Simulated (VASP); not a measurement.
Wanted: the native input for a VASP 6.6.1 run.

```
Task                   : single point
Functional             : PBE
Potentials or basis    : VASP PAW PBE potentials, release 64 (La, N, Al)
Cutoff                 : 520 eV
k mesh                 : 8 × 8 × 8
Occupations            : fermi-dirac, width 0.02 eV
Spin                   : no spin polarisation
Dipole correction      : no
Further INCAR settings : ALGO = Normal; EDIFF = 1e-06; NBANDS = 25
```

The structure of LaAl2N3 lies in POSCAR:

```
LaAl2N3
1.0
   -1.7551074780      1.7551074780      6.5007344230
    1.7551074780     -1.7551074780      6.5007344230
    1.7551074780      1.7551074780     -6.5007344230
La N Al
1 3 2
Direct
    0.0000000000      0.0000000000      0.0000000000
    0.8164603309      0.8164603309      0.0000000000
    0.1835396691      0.1835396691      0.0000000000
    0.5000000000      0.5000000000      0.0000000000
    0.3283974154      0.3283974154      0.0000000000
    0.6716025846      0.6716025846      0.0000000000
```

These files were run (other wordings do the same):

INCAR

```
SYSTEM = LaAl2N3
  PREC = Accurate
  ENCUT = 520
  EDIFF = 1E-6
  ISMEAR = -1
  SIGMA = 0.02
  LREAL = .FALSE.
  LASPH = .TRUE.
  NELM = 60
  ALGO = Normal
  ISIF = 2
  LWAVE = .FALSE.
  LCHARG = .FALSE.
  GGA = PE
  NBANDS = 25
```

KPOINTS

```
Automatic mesh
0
G
  8 8 8
  0 0 0
```

Potentials or basis: VASP PAW PBE potentials, release 64 (La, N, Al).

The run is started by

```sh
$ cat potpaw_PBE.64/La/POTCAR potpaw_PBE.64/N/POTCAR potpaw_PBE.64/Al/POTCAR > POTCAR
$ mpirun -np 1 vasp_std > vasp.out
```

It gave:

| Item | Value |
| --- | --- |
| Pressure | -4.6 GPa |
| Largest force | 0.192 eV/Å |
| Band gap on the k mesh | 0.09 eV (least direct gap 0.66 eV) |

Caveat: the cell stands under tension; semilocal functionals underestimate gaps, and a narrow one can read as zero; spin-orbit coupling is left out, which moves the levels of the heavy elements.

It took 4.2 min on 1 thread of AMD EPYC 9R45 96-Core Processor (Zen 5) (shared host), peak memory 0.45 GiB.
